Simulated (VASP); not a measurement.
# SiO2 (P2_13) in VASP: settings compared, part 2 of 2

VASP 6.6.1. The steps go on from the part before.

## 3. Electric field gradients, PBE

INCAR

```
ALGO = Normal
EDIFF = 1E-8
ENCUT = 520
GGA = PE
ISIF = 2
ISMEAR = -1
LASPH = T
LCHARG = F
LEFG = T
LREAL = Auto
LWAVE = F
NBANDS = 82
NELM = 60
PREC = Accurate
SIGMA = 0.02
```

KPOINTS

```
k-points
0
Gamma
  3 3 3
```

POSCAR

```
SiO2
1.0
    7.0817519600      0.0000000000      0.0000000000
    0.0000000000      7.0817519600      0.0000000000
    0.0000000000      0.0000000000      7.0817519600
Si O
8 16
Direct
    0.9779763900      0.5220236100      0.4779763900
    0.5220236100      0.4779763900      0.9779763900
    0.4779763900      0.9779763900      0.5220236100
    0.0220236100      0.0220236100      0.0220236100
    0.7167572800      0.7832427200      0.2167572800
    0.7832427200      0.2167572800      0.7167572800
    0.2167572800      0.7167572800      0.7832427200
    0.2832427200      0.2832427200      0.2832427200
    0.8608409200      0.3364575500      0.5393592500
    0.3608409200      0.1635424500      0.4606407500
    0.1391590800      0.8364575500      0.9606407500
    0.1635424500      0.4606407500      0.3608409200
    0.9606407500      0.1391590800      0.8364575500
    0.4606407500      0.3608409200      0.1635424500
    0.3364575500      0.5393592500      0.8608409200
    0.5393592500      0.8608409200      0.3364575500
    0.1524427700      0.1524427700      0.1524427700
    0.3475572300      0.8475572300      0.6524427700
    0.6524427700      0.3475572300      0.8475572300
    0.8475572300      0.6524427700      0.3475572300
    0.6391590800      0.6635424500      0.0393592500
    0.0393592500      0.6391590800      0.6635424500
    0.6635424500      0.0393592500      0.6391590800
    0.8364575500      0.9606407500      0.1391590800
```

Potentials or basis: VASP PAW PBE potentials, release 64 (Si, O).

On the command line:

```
$ cat potpaw_PBE.64/Si/POTCAR potpaw_PBE.64/O/POTCAR > POTCAR
$ mpirun -np 1 vasp_std > vasp.out
```

OUTCAR:

```text
EDIFF = 1E-8
   ENCUT = 520
   GGA = PE
   ISIF = 2
   ISMEAR = -1
   LASPH = T
   LREAL = Auto
   NELM = 60
   PREC = Accurate

 ion  position               nearest neighbor table
   1  0.978  0.522  0.478-  20 1.60  12 1.61   9 1.61  22 1.61   7 3.07   8 3.07   6 3.07
   2  0.522  0.478  0.978-  19 1.60  15 1.61  14 1.61  21 1.61   7 3.07   8 3.07   5 3.07
   3  0.478  0.978  0.522-  18 1.60  16 1.61  10 1.61  23 1.61   6 3.07   8 3.07   5 3.07
   4  0.022  0.022  0.022-  17 1.60  13 1.61  11 1.61  24 1.61   6 3.07   7 3.07   5 3.07
   5  0.717  0.783  0.217-  20 1.60  16 1.61  21 1.61  24 1.61   3 3.07   4 3.07   2 3.07
   6  0.783  0.217  0.717-  19 1.60  13 1.61   9 1.61  23 1.61   3 3.07   4 3.07   1 3.07
   7  0.217  0.717  0.783-  18 1.60  15 1.61  11 1.61  22 1.61   2 3.07   4 3.07   1 3.07
   8  0.283  0.283  0.283-  17 1.60  12 1.61  14 1.61  10 1.61   2 3.07   3 3.07   1 3.07
   9  0.861  0.336  0.539-   6 1.61   1 1.61
  10  0.361  0.164  0.461-   8 1.61   3 1.61
  11  0.139  0.836  0.961-   7 1.61   4 1.61
  12  0.164  0.461  0.361-   8 1.61   1 1.61
  13  0.961  0.139  0.836-   6 1.61   4 1.61
  14  0.461  0.361  0.164-   8 1.61   2 1.61
[... 8 lines left out ...]
  23  0.664  0.039  0.639-   6 1.61   3 1.61
  24  0.836  0.961  0.139-   5 1.61   4 1.61

  LATTYP: Found a simple cubic cell.
 ALAT       =     7.0817519600

  Lattice vectors:

 A1 = (   7.0817519600,   0.0000000000,   0.0000000000)
 A2 = (   0.0000000000,   7.0817519600,   0.0000000000)
 A3 = (   0.0000000000,   0.0000000000,   7.0817519600)

Analysis of symmetry for initial positions (statically):
=====================================================================
 Subroutine PRICEL returns:
 Original cell was already a primitive cell.

 Routine SETGRP: Setting up the symmetry group for a
 simple cubic supercell.

 Subroutine GETGRP returns: Found 12 space group operations
 (whereof  3 operations were pure point group operations)
 out of a pool of 48 trial point group operations.

The static configuration has the point symmetry C_3 .
[... 526 lines left out ...]
     0.000000000  7.081751960  0.000000000     0.000000000  0.141207996  0.000000000
     0.000000000  0.000000000  7.081751960     0.000000000  0.000000000  0.141207996

 POSITION                                       TOTAL-FORCE (eV/Angst)
 -----------------------------------------------------------------------------------
      6.92579      3.69684      3.38491         0.014424     -0.014424      0.014424
      3.69684      3.38491      6.92579        -0.014424      0.014424      0.014424
      3.38491      6.92579      3.69684         0.014424      0.014424     -0.014424
      0.15597      0.15597      0.15597        -0.014424     -0.014424     -0.014424
      5.07590      5.54673      1.53502         0.010915     -0.010915      0.010915
      5.54673      1.53502      5.07590        -0.010915      0.010915      0.010915
[... 16 lines left out ...]
      4.69904      0.27873      4.52637         0.134717     -0.234050      0.092861
      5.92358      6.80302      0.98549        -0.134717      0.234050      0.092861
 -----------------------------------------------------------------------------------
    total drift:                               -0.000000      0.000000      0.000000

  FREE ENERGIE OF THE ION-ELECTRON SYSTEM (eV)
  ---------------------------------------------------
  free  energy   TOTEN  =      -189.6656746018 eV

  energy  without entropy=     -189.6656746017  energy(sigma->0) =     -189.66567460

 Electric field gradients (V/A^2)
---------------------------------------------------------------------
 ion       V_xx      V_yy      V_zz      V_xy      V_xz      V_yz
---------------------------------------------------------------------
   1      -0.000    -0.000     0.000     1.469    -1.469     1.469
   2      -0.000    -0.000     0.000     1.469     1.469    -1.469
   3      -0.000    -0.000     0.000    -1.469     1.469     1.469
   4      -0.000    -0.000    -0.000    -1.469    -1.469    -1.469
   5      -0.000    -0.000     0.000    -2.685     2.685    -2.685
   6      -0.000    -0.000     0.000    -2.685    -2.685     2.685
[... 16 lines left out ...]
  23      21.240     2.066   -23.306    48.191    46.177    31.340
  24      21.240     2.066   -23.306    48.191   -46.177   -31.340
---------------------------------------------------------------------

 Electric field gradients after diagonalization (V/A^2)
 (convention: |V_zz| > |V_xx| > |V_yy|)
----------------------------------------------------------------------
 ion       V_xx      V_yy      V_zz     asymmetry (V_yy - V_xx)/ V_zz
----------------------------------------------------------------------
   1       1.469     1.469    -2.937       0.000
   2       1.469     1.469    -2.937       0.000
   3       1.469     1.469    -2.937       0.000
   4       1.469     1.469    -2.937       0.000
   5      -2.685    -2.685     5.371       0.000
   6      -2.685    -2.685     5.371       0.000
[... 16 lines left out ...]
  23     -52.339   -36.134    88.472       0.183
  24     -52.339   -36.134    88.472       0.183
----------------------------------------------------------------------

           NMR quadrupolar parameters

 Cq : quadrupolar parameter    Cq=e*Q*V_zz/h
 eta: asymmetry parameters     (V_yy - V_xx)/ V_zz
 Q  : nuclear electric quadrupole moment in mb (millibarn)
----------------------------------------------------------------------
 ion       Cq(MHz)       eta       Q (mb)
----------------------------------------------------------------------
   1      -0.007       0.000       1.000
   2      -0.007       0.000       1.000
   3      -0.007       0.000       1.000
   4      -0.007       0.000       1.000
   5       0.013       0.000       1.000
   6       0.013       0.000       1.000
[... 16 lines left out ...]
  23       0.214       0.183       1.000
  24       0.214       0.183       1.000
----------------------------------------------------------------------
```

OSZICAR:

```text
N       E                     dE             d eps       ncg     rms          rms(c)
DAV:   1     0.893227849593E+03    0.89323E+03   -0.65614E+04   656   0.141E+03
DAV:   2    -0.138237027050E+03   -0.10315E+04   -0.10042E+04   816   0.335E+02
DAV:   3    -0.214822699853E+03   -0.76586E+02   -0.76227E+02   792   0.984E+01
[... 12 lines left out ...]
DAV:  16    -0.189665674659E+03    0.50331E-08   -0.46590E-07   752   0.313E-03    0.113E-03
DAV:  17    -0.189665674612E+03    0.47503E-07   -0.16032E-07   784   0.151E-03    0.406E-04
DAV:  18    -0.189665674588E+03    0.23361E-07   -0.87389E-09   496   0.443E-04    0.171E-04
DAV:  19    -0.189665674600E+03   -0.11258E-07   -0.96400E-10   448   0.182E-04    0.490E-05
DAV:  20    -0.189665674602E+03   -0.21391E-08   -0.88807E-10   448   0.141E-04
   1 F= -.18966567E+03 E0= -.18966567E+03  d E =-.341036E-10
```

Wall time 2.6 min (1 thread of Intel Xeon Platinum 8488C (Sapphire Rapids), shared host); peak memory 0.42 GiB.

Results:

| Quantity | Value |
| --- | --- |
| Free energy | -189.6657 eV |
| Pressure | 4.6 GPa |
| Largest force | 0.286 eV/Å |
| Band gap on the k mesh | 5.82 eV (least direct gap 5.83 eV) |
| Largest electric field gradient by atom | Si -2.9, +5.4 (each value once); O +88.5, +96.9 (each value once) V/Å² |

Forces on the atoms (eV/Å):
```
Si   0.014 -0.014  0.014
Si  -0.014  0.014  0.014
Si   0.014  0.014 -0.014
Si  -0.014 -0.014 -0.014
Si   0.011 -0.011  0.011
Si  -0.011  0.011  0.011
Si   0.011  0.011 -0.011
Si  -0.011 -0.011 -0.011
O   -0.093 -0.135 -0.234
O   -0.093  0.135  0.234
O    0.093 -0.135  0.234
O    0.135  0.234 -0.093
O    0.234  0.093 -0.135
O    0.234 -0.093  0.135
O   -0.135 -0.234 -0.093
O   -0.234 -0.093 -0.135
O   -0.014 -0.014 -0.014
O    0.014  0.014 -0.014
O   -0.014  0.014  0.014
O    0.014 -0.014  0.014
O    0.093  0.135 -0.234
O   -0.234  0.093  0.135
O    0.135 -0.234  0.093
O   -0.135  0.234  0.093
```

Electric field gradients, principal values (V/Å²):
```
atom    least   middle  greatest (by size)
1 Si    1.469    1.469              -2.937
2 Si    1.469    1.469              -2.937
3 Si    1.469    1.469              -2.937
4 Si    1.469    1.469              -2.937
5 Si   -2.685   -2.685               5.371
6 Si   -2.685   -2.685               5.371
7 Si   -2.685   -2.685               5.371
8 Si   -2.685   -2.685               5.371
 9 O  -36.134  -52.339              88.472
10 O  -36.134  -52.339              88.472
11 O  -36.134  -52.339              88.472
12 O  -36.134  -52.339              88.472
13 O  -36.134  -52.339              88.472
14 O  -36.134  -52.339              88.472
15 O  -36.134  -52.339              88.472
16 O  -36.134  -52.339              88.472
17 O  -48.463  -48.463              96.925
18 O  -48.463  -48.463              96.925
19 O  -48.463  -48.463              96.925
20 O  -48.463  -48.463              96.925
21 O  -36.134  -52.339              88.472
22 O  -36.134  -52.339              88.472
23 O  -36.134  -52.339              88.472
24 O  -36.134  -52.339              88.472
```

Caveat: the cell stands under pressure; without QUAD_EFG the Cq values of the log hold for a quadrupole moment of 1 mb, not for the nuclei.

## 4. Electric field gradients, r2SCAN

POSCAR

```
SiO2
1.0
    7.0817519600      0.0000000000      0.0000000000
    0.0000000000      7.0817519600      0.0000000000
    0.0000000000      0.0000000000      7.0817519600
Si O
8 16
Direct
    0.9771261196      0.5228738804      0.4771261196
    0.5228738804      0.4771261196      0.9771261196
    0.4771261196      0.9771261196      0.5228738804
    0.0228738804      0.0228738804      0.0228738804
    0.7141776235      0.7858223765      0.2141776235
    0.7858223765      0.2141776235      0.7141776235
    0.2141776235      0.7141776235      0.7858223765
    0.2858223765      0.2858223765      0.2858223765
    0.8607174292      0.3328253980      0.5326131896
    0.3607174292      0.1671746020      0.4673868104
    0.1392825708      0.8328253980      0.9673868104
    0.1671746020      0.4673868104      0.3607174292
    0.9673868104      0.1392825708      0.8328253980
    0.4673868104      0.3607174292      0.1671746020
    0.3328253980      0.5326131896      0.8607174292
    0.5326131896      0.8607174292      0.3328253980
    0.1541928674      0.1541928674      0.1541928674
    0.3458071326      0.8458071326      0.6541928674
    0.6541928674      0.3458071326      0.8458071326
    0.8458071326      0.6541928674      0.3458071326
    0.6392825708      0.6671746020      0.0326131896
    0.0326131896      0.6392825708      0.6671746020
    0.6671746020      0.0326131896      0.6392825708
    0.8328253980      0.9673868104      0.1392825708
```

INCAR.step1

```
SYSTEM = SiO2
PREC = Accurate
ENCUT = 520
ISMEAR = -1
SIGMA = 0.02
LREAL = Auto
LASPH = .True.
NELM = 80
NBANDS = 82
GGA = PE
ALGO = Normal
EDIFF = 1E-4
LWAVE = .True.
LCHARG = .False.
```

INCAR.step2

```
SYSTEM = SiO2
PREC = Accurate
ENCUT = 520
EDIFF = 1E-8
ISMEAR = -1
SIGMA = 0.02
LREAL = Auto
LASPH = .True.
NELM = 80
ALGO = Normal
ISIF = 2
LWAVE = .False.
LCHARG = .False.
METAGGA = R2SCAN
LMIXTAU = .True.
LEFG = .True.
NBANDS = 82
ISTART = 1
```

KPOINTS

```
regular mesh
0
Gamma
  3 3 3
  0 0 0
```

Potentials or basis: VASP PAW PBE potentials, release 64 (Si, O).

On the command line:

```
$ cat potpaw_PBE.64/Si/POTCAR potpaw_PBE.64/O/POTCAR > POTCAR
$ cp INCAR.step1 INCAR
$ mpirun -np 1 vasp_std > vasp.out
$ cp INCAR.step2 INCAR
$ mpirun -np 1 vasp_std > vasp.out
```

OUTCAR:

```text
SYSTEM = SiO2
   PREC = Accurate
   ENCUT = 520
   EDIFF = 1E-8
   ISMEAR = -1
   LREAL = Auto
   LASPH = .True.
   NELM = 80
   ISIF = 2
   METAGGA = R2SCAN
   ISTART = 1

 ion  position               nearest neighbor table
   1  0.977  0.523  0.477-  20 1.61  12 1.63   9 1.63  22 1.63   7 3.07   8 3.07   6 3.07
   2  0.523  0.477  0.977-  19 1.61  15 1.63  14 1.63  21 1.63   7 3.07   8 3.07   5 3.07
   3  0.477  0.977  0.523-  18 1.61  16 1.63  10 1.63  23 1.63   6 3.07   8 3.07   5 3.07
   4  0.023  0.023  0.023-  17 1.61  13 1.63  11 1.63  24 1.63   6 3.07   7 3.07   5 3.07
   5  0.714  0.786  0.214-  20 1.61  16 1.62  21 1.62  24 1.62   3 3.07   4 3.07   2 3.07
   6  0.786  0.214  0.714-  19 1.61  13 1.62   9 1.62  23 1.62   3 3.07   4 3.07   1 3.07
   7  0.214  0.714  0.786-  18 1.61  15 1.62  11 1.62  22 1.62   2 3.07   4 3.07   1 3.07
   8  0.286  0.286  0.286-  17 1.61  12 1.62  14 1.62  10 1.62   2 3.07   3 3.07   1 3.07
   9  0.861  0.333  0.533-   6 1.62   1 1.63
  10  0.361  0.167  0.467-   8 1.62   3 1.63
  11  0.139  0.833  0.967-   7 1.62   4 1.63
  12  0.167  0.467  0.361-   8 1.62   1 1.63
  13  0.967  0.139  0.833-   6 1.62   4 1.63
  14  0.467  0.361  0.167-   8 1.62   2 1.63
[... 8 lines left out ...]
  23  0.667  0.033  0.639-   6 1.62   3 1.63
  24  0.833  0.967  0.139-   5 1.62   4 1.63

  LATTYP: Found a simple cubic cell.
 ALAT       =     7.0817519600

[... 582 lines left out ...]

 Electric field gradients (V/A^2)
---------------------------------------------------------------------
 ion       V_xx      V_yy      V_zz      V_xy      V_xz      V_yz
---------------------------------------------------------------------
   1       0.000     0.000     0.000     0.974    -0.974     0.974
   2       0.000     0.000     0.000     0.974     0.974    -0.974
   3       0.000     0.000     0.000    -0.974     0.974     0.974
   4       0.000     0.000     0.000    -0.974    -0.974    -0.974
   5      -0.000     0.000    -0.000    -2.429     2.429    -2.429
   6       0.000    -0.000    -0.000    -2.429    -2.429     2.429
[... 16 lines left out ...]
  23      22.099     2.662   -24.761    47.293    47.343    30.610
  24      22.099     2.662   -24.761    47.293   -47.343   -30.610
---------------------------------------------------------------------

 Electric field gradients after diagonalization (V/A^2)
 (convention: |V_zz| > |V_xx| > |V_yy|)
----------------------------------------------------------------------
 ion       V_xx      V_yy      V_zz     asymmetry (V_yy - V_xx)/ V_zz
----------------------------------------------------------------------
   1       0.974     0.974    -1.949       0.000
   2       0.974     0.974    -1.949       0.000
   3       0.974     0.974    -1.949       0.000
   4       0.974     0.974    -1.949       0.000
   5      -2.429    -2.429     4.859       0.000
   6      -2.429    -2.429     4.859       0.000
[... 16 lines left out ...]
  23     -54.196   -34.272    88.468       0.225
  24     -54.196   -34.272    88.468       0.225
----------------------------------------------------------------------

           NMR quadrupolar parameters

 Cq : quadrupolar parameter    Cq=e*Q*V_zz/h
 eta: asymmetry parameters     (V_yy - V_xx)/ V_zz
 Q  : nuclear electric quadrupole moment in mb (millibarn)
----------------------------------------------------------------------
 ion       Cq(MHz)       eta       Q (mb)
----------------------------------------------------------------------
   1      -0.005       0.000       1.000
   2      -0.005       0.000       1.000
   3      -0.005       0.000       1.000
   4      -0.005       0.000       1.000
   5       0.012       0.000       1.000
   6       0.012       0.000       1.000
[... 16 lines left out ...]
  23       0.214       0.225       1.000
  24       0.214       0.225       1.000
----------------------------------------------------------------------
```

OSZICAR.step1:

```text
N       E                     dE             d eps       ncg     rms          rms(c)
DAV:   1     0.884223413778E+03    0.88422E+03   -0.65487E+04   656   0.141E+03
DAV:   2    -0.136473735190E+03   -0.10207E+04   -0.99050E+03   808   0.333E+02
DAV:   3    -0.214169255452E+03   -0.77696E+02   -0.77313E+02   784   0.991E+01
DAV:   4    -0.215437088442E+03   -0.12678E+01   -0.12641E+01   792   0.135E+01
DAV:   5    -0.215467536103E+03   -0.30448E-01   -0.30415E-01   784   0.196E+00    0.410E+01
DAV:   6    -0.189700684900E+03    0.25767E+02   -0.10984E+02   768   0.348E+01    0.190E+01
DAV:   7    -0.189740278852E+03   -0.39594E-01   -0.30053E+00   824   0.532E+00    0.712E+00
DAV:   8    -0.189721414696E+03    0.18864E-01   -0.14470E-01   776   0.175E+00    0.273E+00
DAV:   9    -0.189746499554E+03   -0.25085E-01   -0.76887E-02   736   0.126E+00    0.550E-01
DAV:  10    -0.189752488388E+03   -0.59888E-02   -0.10848E-02   736   0.373E-01    0.183E-01
DAV:  11    -0.189752293960E+03    0.19443E-03   -0.27849E-03   792   0.202E-01    0.226E-02
DAV:  12    -0.189752332047E+03   -0.38086E-04   -0.12598E-04   488   0.561E-02
   1 F= -.18975233E+03 E0= -.18975233E+03  d E =-.231736E-10
```

Wall time 7.7 min (1 thread of Intel Xeon Platinum 8488C (Sapphire Rapids), shared host); peak memory 0.45 GiB.

What came out:

```
Free energy                             : -238.1714 eV
Pressure                                : -3.2 GPa
Largest force                           : 0.308 eV/Å
Band gap on the k mesh                  : 6.37 eV (least direct gap 6.38 eV)
Largest electric field gradient by atom : Si -1.9, +4.9 (each value once); O +88.5, +98.7 (each value once) V/Å²
```

Forces on the atoms (eV/Å):
```
Si  -0.046  0.046 -0.046
Si   0.046 -0.046 -0.046
Si  -0.046 -0.046  0.046
Si   0.046  0.046  0.046
Si  -0.022  0.022 -0.022
Si   0.022 -0.022 -0.022
Si  -0.022 -0.022  0.022
Si   0.022  0.022  0.022
O    0.100  0.147  0.252
O    0.100 -0.147 -0.252
O   -0.100  0.147 -0.252
O   -0.147 -0.252  0.100
O   -0.252 -0.100  0.147
O   -0.252  0.100 -0.147
O    0.147  0.252  0.100
O    0.252  0.100  0.147
O    0.016  0.016  0.016
O   -0.016 -0.016  0.016
O    0.016 -0.016 -0.016
O   -0.016  0.016 -0.016
O   -0.100 -0.147  0.252
O    0.252 -0.100 -0.147
O   -0.147  0.252 -0.100
O    0.147 -0.252 -0.100
```

Electric field gradients, principal values (V/Å²):
| atom | least | middle | greatest (by size) |
| --- | --- | --- | --- |
| 1 Si | 0.974 | 0.974 | -1.949 |
| 2 Si | 0.974 | 0.974 | -1.949 |
| 3 Si | 0.974 | 0.974 | -1.949 |
| 4 Si | 0.974 | 0.974 | -1.949 |
| 5 Si | -2.429 | -2.429 | 4.859 |
| 6 Si | -2.429 | -2.429 | 4.859 |
| 7 Si | -2.429 | -2.429 | 4.859 |
| 8 Si | -2.429 | -2.429 | 4.859 |
| 9 O | -34.272 | -54.196 | 88.468 |
| 10 O | -34.272 | -54.196 | 88.468 |
| 11 O | -34.272 | -54.196 | 88.468 |
| 12 O | -34.272 | -54.196 | 88.468 |
| 13 O | -34.272 | -54.196 | 88.468 |
| 14 O | -34.272 | -54.196 | 88.468 |
| 15 O | -34.272 | -54.196 | 88.468 |
| 16 O | -34.272 | -54.196 | 88.468 |
| 17 O | -49.354 | -49.354 | 98.708 |
| 18 O | -49.354 | -49.354 | 98.708 |
| 19 O | -49.354 | -49.354 | 98.708 |
| 20 O | -49.354 | -49.354 | 98.708 |
| 21 O | -34.272 | -54.196 | 88.468 |
| 22 O | -34.272 | -54.196 | 88.468 |
| 23 O | -34.272 | -54.196 | 88.468 |
| 24 O | -34.272 | -54.196 | 88.468 |

Caveat: the cell stands under tension; without QUAD_EFG the Cq values of the log hold for a quadrupole moment of 1 mb, not for the nuclei; the PAW data sets were made with another functional, which shifts forces and pressure a little.

## 5. Summary

```csv
level,potentials or basis,cell,gap on the mesh (eV),pressure (GPa),largest force (eV/Å)
LDA,"VASP PAW LDA potentials, release 64 (Si, O)","as given, atomic positions A",5.59,-1.0,0.07
PBE,"VASP PAW PBE potentials, release 64 (Si, O)","as given, atomic positions A",5.82,4.6,0.29
r2SCAN,"VASP PAW PBE potentials, release 64 (Si, O)","as given, atomic positions B",6.37,-3.2,0.31
```

Alike in all rows: task electric field gradients; no spin polarisation; k mesh 3 × 3 × 3; cutoff (eV) 520; smearing fermi-dirac 0.02 eV.

Caveats: the cell stands under pressure (at least some runs); the cell stands under tension (at least some runs); the PAW data sets were made with another functional, which shifts forces and pressure a little (at least some runs).

Total energies depend on the potentials used, so only differences within one code and one set of settings carry meaning.
